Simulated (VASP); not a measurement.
# Ag: single point with PBEsol

Crystal: Ag.

```
CELL_PARAMETERS angstrom
0.00000 3.12399 3.12399
3.12399 0.00000 3.12399
3.12399 3.12399 0.00000
ATOMIC_POSITIONS crystal
Ag 0.75000 0.75000 0.75000
Ag 0.25000 0.25000 0.25000
```

- Program: VASP 6.6.1
- Task: single point
- Functional: PBEsol
- Potentials or basis: VASP PAW PBE potentials, release 64 (Ag)
- Cutoff: 500 eV
- k mesh: 5 × 5 × 5
- Occupations: methfessel-paxton, width 0.1 eV
- Spin: no spin polarisation

| Property | Result |
| --- | --- |
| Pressure | -10.7 GPa |
| Band gap on the k mesh | zero (band 11 reaches 2.96 eV, above the bottom of band 12 at 2.28 eV) |

Levels at points of the mesh, in eV from the Fermi level:
| k point | band 7 | band 8 | band 9 | band 10 | band 11 | band 12 | band 13 | band 14 | band 15 | band 16 |
| --- | --- | --- | --- | --- | --- | --- | --- | --- | --- | --- |
| (0.00, 0.00, 0.00) | -2.75 | -2.75 | -2.75 | -2.33 | -2.33 | 6.60 | 6.60 | 6.60 | 9.11 | 9.61 |

Wall time 17 s on 1 thread of Intel Xeon 8259CL (shared host), peak memory 0.17 GiB.

Caveat: the PAW data sets were made with another functional, which shifts forces and pressure a little.
